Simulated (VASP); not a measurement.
# SiO2 in VASP: single point with LDA

Aim: the single point of SiO2 with LDA.

Everything below comes from runs of VASP 6.6.1. Logs are shortened: lines on timing, memory, paths and dates and some standing lists are left out, and cuts for length are marked.

## 1. The cell of the first run

The typed cell holds 12 atoms: a = 5.083 Å, b = 8.432 Å, c = 5.112 Å, α = 90.00°, β = 119.81°, γ = 90.00°.

## 2. Single point, LDA

Input file INCAR:

```
SYSTEM = SiO2
PREC = Accurate
ENCUT = 600
EDIFF = 1E-6
ISMEAR = 0
SIGMA = 0.02
LREAL = .FALSE.
LASPH = .TRUE.
NELM = 120
ALGO = Normal
ISIF = 2
LWAVE = .FALSE.
LCHARG = .TRUE.
LELF = .TRUE.
LVHAR = .TRUE.
NBANDS = 44
GGA_COMPAT = .FALSE.
```

Input file KPOINTS:

```
regular mesh
0
G
  6 4 6
  0 0 0
```

Input file POSCAR:

```
SiO2
1.0
    5.0828485848      0.0000000000     -0.0233840809
    0.0000000000      8.4319902417      0.0000000000
   -2.5211088618      0.0000000000      4.4475571278
Si O
4 8
Direct
    0.6160443952      0.9386318226      0.3306155722
    0.3839556048      0.4386318226      0.6693844278
    0.2853864115      0.0638685489      0.6693062385
    0.7146135885      0.5638685489      0.3306937615
    0.9328207646      0.0286016827      0.4418602793
    0.0671792354      0.5286016827      0.5581397207
    0.3737673700      0.0012286398     -0.0000545331
    0.5090901392      0.4739196457      0.4419666892
    0.3393906151      0.2512506602      0.6787984146
    0.6262326300      0.5012286398      1.0000545331
    0.4909098608      0.9739196457      0.5580333108
    0.6606093849      0.7512506602      0.3212015854
```

Potentials or basis: VASP PAW LDA potentials, release 64 (Si, O).

Command:

```bash
$ cat potpaw_LDA.64/Si/POTCAR potpaw_LDA.64/O/POTCAR > POTCAR
$ mpirun -np 1 vasp_std > vasp.out
```

OUTCAR:

```text
SYSTEM = SiO2
   PREC = Accurate
   ENCUT = 600
   EDIFF = 1E-6
   ISMEAR = 0
   LREAL = .FALSE.
   LASPH = .TRUE.
   NELM = 120
   ISIF = 2

 ion  position               nearest neighbor table
   1  0.616  0.939  0.331-  12 1.60  11 1.61   5 1.61   7 1.61   3 3.12   3 3.14   3 3.14
   2  0.384  0.439  0.669-   9 1.60   8 1.61   6 1.61  10 1.61   4 3.12   4 3.14   4 3.14
   3  0.285  0.064  0.669-   9 1.60   5 1.61  11 1.61   7 1.61   1 3.12   1 3.14   1 3.14
   4  0.715  0.564  0.331-  12 1.60   6 1.61   8 1.61  10 1.61   2 3.12   2 3.14   2 3.14
   5  0.933  0.029  0.442-   3 1.61   1 1.61
   6  0.067  0.529  0.558-   4 1.61   2 1.61
   7  0.374  0.001  1.000-   1 1.61   3 1.61
   8  0.509  0.474  0.442-   2 1.61   4 1.61
   9  0.339  0.251  0.679-   2 1.60   3 1.60
  10  0.626  0.501  0.000-   2 1.61   4 1.61
  11  0.491  0.974  0.558-   1 1.61   3 1.61
  12  0.661  0.751  0.321-   1 1.60   4 1.60

  LATTYP: Found a simple monoclinic cell.
 ALAT       =     5.0829023748
 B/A-ratio  =     1.6588928175
 C/A-ratio  =     1.0057875986
 COS(beta)  =    -0.4971048281

  Lattice vectors:

 A1 = (   5.0828485848,   0.0000000000,  -0.0233840809)
 A2 = (   0.0000000000,  -8.4319902417,   0.0000000000)
 A3 = (  -2.5617397230,   0.0000000000,  -4.4241730469)

Analysis of symmetry for initial positions (statically):
=====================================================================
 Subroutine PRICEL returns:
 Original cell was already a primitive cell.

 Routine SETGRP: Setting up the symmetry group for a
 simple monoclinic supercell.

 Subroutine GETGRP returns: Found  2 space group operations
 (whereof  1 operations were pure point group operations)
 out of a pool of  4 trial point group operations.

The static configuration has the point symmetry C_1 .
 The point group associated with its full space group is C_2 .

Analysis of symmetry for dynamics (positions and initial velocities):
=====================================================================
 Subroutine PRICEL returns:
 Original cell was already a primitive cell.

 Routine SETGRP: Setting up the symmetry group for a
 simple monoclinic supercell.

 Subroutine GETGRP returns: Found  2 space group operations
 (whereof  1 operations were pure point group operations)
 out of a pool of  4 trial point group operations.

The dynamic configuration has the point symmetry C_1 .
[... 129 lines left out ...]
   TEBEG  =    0.0;   TEEND  =   0.0 temperature during run
   PSTRESS=    0.0 pullay stress
   NELECT =      64.0000    total number of electrons
   NUPDOWN=      -1.0000    fix difference up-down
   EMIN   =  10.00;   EMAX   =-10.00  energy-range for DOS
   EFERMI =   0.00;   METHOD = LEGACY
   ISMEAR =     0;   SIGMA  =   0.02  broadening in eV -4-tet -1-fermi 0-gaus
   EFERMI_NEDOS =   21; number of points for ismear=-14 and -15
   IALGO  =     38    algorithm
   IMIX   =      4    mixing-type and parameters
     AMIX     =   0.40;   BMIX     =  1.00
     AMIX_MAG =   1.60;   BMIX_MAG =  1.00
  volume/ion in A,a.u.               =      15.84       106.92
  Fermi-wavevector in a.u.,A,eV,Ry     =   1.138833  2.152082 17.645937  1.296940
  Thomas-Fermi vector in A             =   2.275537
   LORBIT       =      0    0 simple, 1 ext, 2 COOP (PROOUT), +10 PAW based schemes
   GGA     = CA    functional components
   LHFCALC =     F    Hartree Fock is set to
   AEXX    =    0.0000 exact exchange contribution
   IVDW    =     0    specifies the selected vdW correction
   LEPSILON=     F    determine dielectric tensor
   LRPA    =     F    only Hartree local field effects (RPA)
 non-spin polarized calculation
 Gauss-broadening in eV      SIGMA  =   0.02
  energy-cutoff  :      600.00
  volume of cell :      190.12
 maximum number of plane-waves:      6371
 NGX is ok and might be reduce to    42
   NGX = 21   NGY = 33   NGZ = 21

 number of electron      64.0000003 magnetization

 Free energy of the ion-electron system (eV)
  ---------------------------------------------------
  ext. energy  EPLUGINS =         0.00000000
  ---------------------------------------------------
  free energy    TOTEN  =      -103.75058563 eV

  energy without entropy =     -103.75058563  energy(sigma->0) =     -103.75058563

 E-fermi :  -0.6629     XC(G=0):  -8.3736

 val. band max:       -0.7524171067   @ k =   0.0000   0.0000   0.5000
 cond. band min:       4.6285966621   @ k =   0.0000   0.0000   0.0000
 fundamental gap:      5.3810137688
 Fermi energy:        -0.6629475313

 k-point     1 :       0.0000    0.0000    0.0000
  band No.  band energies     occupation
      1     -19.9810      2.00000
      2     -19.5569      2.00000
      3     -18.5373      2.00000
      4     -17.8546      2.00000
      5     -17.8510      2.00000
      6     -17.8411      2.00000
[... 1117 lines left out ...]
     43      10.0503      0.00000
     44      10.4219      0.00000

 [... further k-points ...]

------------------------ aborting loop because EDIFF is reached ----------------------------------------

  FORCE on cell =-STRESS in cart. coord.  units (eV):
  Direction    XX          YY          ZZ          XY          YZ          ZX
  --------------------------------------------------------------------------------------
  -------------------------------------------------------------------------------------
  Total       -0.9199917     -0.9103285     -0.9697822      0.0000000      0.0000000     -0.0003877
  in kB       -7.7529990     -7.6715648     -8.1725961      0.0000000      0.0000000     -0.0032672
  external PRESSURE =      -7.8657200 kB  Pullay stress =       0.0000000 kB

 VOLUME and BASIS-vectors are now :
 -----------------------------------------------------------------------------
  energy-cutoff  :      600.00
  volume of cell :      190.12
      direct lattice vectors                 reciprocal lattice vectors
     5.082848585  0.000000000 -0.023384081     0.197254483  0.000000000  0.111814196
     0.000000000  8.431990242  0.000000000     0.000000000  0.118595963  0.000000000
    -2.521108862  0.000000000  4.447557128     0.001037112  0.000000000  0.225430420

 POSITION                                       TOTAL-FORCE (eV/Angst)
 -----------------------------------------------------------------------------------
      2.29774      7.91453      1.45603        -0.009500     -0.007453      0.002811
      0.26400      3.69854      2.96815         0.009500     -0.007453     -0.002811
     -0.23682      0.53854      2.97010        -0.009517      0.007395     -0.002760
      2.79856      4.75453      1.45407         0.009517      0.007395      0.002760
      3.62741      0.24117      1.94339         0.003176      0.006272     -0.006250
     -1.06567      4.45716      2.48079        -0.003176      0.006272      0.006250
     -0.62117      0.01036      4.43857        -0.013053      0.000216     -0.000138
      1.47338      3.99609      1.95377        -0.003276     -0.006303     -0.006408
      0.01375      2.11854      3.01106        -0.000011     -0.000128      0.002678
      3.18291      4.22635     -0.01440         0.013053      0.000216      0.000138
      1.08836      8.21208      2.47041         0.003276     -0.006303      0.006408
      2.54799      6.33454      1.41311         0.000011     -0.000128     -0.002678
 -----------------------------------------------------------------------------------
    total drift:                               -0.000000      0.000750     -0.000000

  FREE ENERGIE OF THE ION-ELECTRON SYSTEM (eV)
  ---------------------------------------------------
  free  energy   TOTEN  =      -103.7505856250 eV

  energy  without entropy=     -103.7505856250  energy(sigma->0) =     -103.75058563
```

Run time: 23 min. Hardware: 1 thread of Intel Xeon 8259CL, shared host; peak memory 0.56 GiB.

Results:

```yaml
Free_energy: -103.7506 eV
Pressure: -0.8 GPa
Largest_force: 0.013 eV/Å
Band_gap_on_the_k_mesh: 5.38 eV (least direct gap 5.42 eV)
```

Forces on the atoms (eV/Å):
```
Si  -0.009 -0.007  0.003
Si   0.009 -0.007 -0.003
Si  -0.010  0.007 -0.003
Si   0.010  0.007  0.003
O    0.003  0.006 -0.006
O   -0.003  0.006  0.006
O   -0.013  0.000  0.000
O   -0.003 -0.006 -0.006
O    0.000  0.000  0.003
O    0.013  0.000  0.000
O    0.003 -0.006  0.006
O    0.000  0.000 -0.003
```

Levels at points of the mesh, in eV from the valence-band top:
| k point | band 30 | band 31 | band 32 | band 33 | band 34 | band 35 |
| --- | --- | --- | --- | --- | --- | --- |
| (0.00, 0.00, 0.00) | -0.39 | -0.10 | -0.04 | 5.38 | 7.68 | 8.10 |
| (0.50, 0.00, 0.00) | -0.78 | -0.65 | -0.10 | 7.69 | 7.87 | 8.60 |
| (0.00, 0.50, 0.00) | -0.36 | -0.32 | -0.32 | 6.18 | 6.18 | 8.77 |
| (0.50, 0.50, 0.00) | -0.76 | -0.41 | -0.41 | 8.03 | 8.03 | 8.28 |
| (0.00, 0.00, 0.50) | -0.84 | -0.65 | 0.00 | 7.63 | 7.91 | 8.56 |
| (0.50, 0.00, 0.50) | -0.78 | -0.65 | -0.10 | 7.69 | 7.87 | 8.60 |
| (0.00, 0.50, 0.50) | -0.78 | -0.36 | -0.36 | 8.01 | 8.01 | 8.23 |
| (0.50, 0.50, 0.50) | -0.76 | -0.41 | -0.41 | 8.03 | 8.03 | 8.28 |
